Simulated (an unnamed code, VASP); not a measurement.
**Two plane-wave programs on Be**

POSCAR

```
Be
1.0
   -1.4136124988      1.4136124988      1.3222337796
    1.4136124988     -1.4136124988      1.3222337796
    1.4136124988      1.4136124988     -1.3222337796
Be
1
Direct
    0.0000000000      0.0000000000      0.0000000000
```

The input INCAR.step1:

```
SYSTEM = Be
PREC = Accurate ; ENCUT = 660
ISMEAR = 0 ; SIGMA = 0.1
LREAL = .False. ; LASPH = .True.
NELM = 120 ; GGA = PE
ALGO = Normal ; EDIFF = 1E-5
LWAVE = .True. ; LCHARG = .False.
GGA_COMPAT = .False. ; IBRION = 2
ISIF = 3 ; EDIFFG = -0.005
NELMIN = 4 ; NSW = 100
```

The input INCAR.step2:

```
SYSTEM = Be
PREC = Accurate ; ENCUT = 660
EDIFF = 1E-7 ; ISMEAR = 0
SIGMA = 0.1 ; LREAL = .False.
LASPH = .True. ; NELM = 120
ALGO = Normal ; ISIF = 3
LWAVE = .False. ; LCHARG = .False.
METAGGA = R2SCAN ; LMIXTAU = .True.
IBRION = 2 ; NSW = 80
EDIFFG = -0.05 ; ISTART = 1
GGA_COMPAT = .False. ; NELMIN = 4
```

File KPOINTS:

```
regular mesh
0
Gamma
  10 10 10
  0 0 0
```

Input for the unnamed code:

```yaml
crystal:
  lattice:
    - [-1.4136124988, 1.4136124988, 1.3222337796]
    - [1.4136124988, -1.4136124988, 1.3222337796]
    - [1.4136124988, 1.4136124988, -1.3222337796]
  atoms:
    - { symbol: Be, position: [0.0, 0.0, 0.0] }
basis:
  ecutwfc: 500
kpoints:
  mp_grid: { grid: [10, 10, 10] }
hamiltonian:
  xc: r2scan
scf:
  occupations: { method: gaussian, width: 0.1 }
output:
  forces: true
  stress: true
  eigenvalues: true
relax:
  adjacent_minimum: "off"
  f_tol: 0.05
  max_steps: 60
  cell: { stress_tol: 0.5 }
```

Alike in both runs: task relaxation of cell and atoms; functional r2SCAN; k mesh 10 × 10 × 10; occupations gaussian, width 0.1 eV; no spin polarisation.

```csv
,VASP,unnamed code
version,VASP 6.6.1,unnamed code
potentials or method,"VASP PAW PBE potentials, release 64 (Be), cutoff 660 eV","scalar-relativistic, plane waves, PAW"
valence electrons in the cell,2,2
```

The unnamed code gave:

| Item | Value |
| --- | --- |
| gap on the k mesh at the Fermi level, each at its own relaxed structure (eV) | none |
| relaxed volume (Å³/atom) | 7.92 |
| relaxed length of the cell vector where the two differ most in proportion (Å) | 2.179 |

Problem. What did VASP give for the same quantities?

Solution. gap on the k mesh at the Fermi level, each at its own relaxed structure (eV): none; relaxed volume (Å³/atom): 7.93; relaxed length of the cell vector where the two differ most in proportion (Å): 2.180.

VASP's potentials were made for PBE, not for r2SCAN. A gap of «none» marks a metal or a gap that the smearing closes.

Noted on VASP's run: the volume moved by over 15 %.
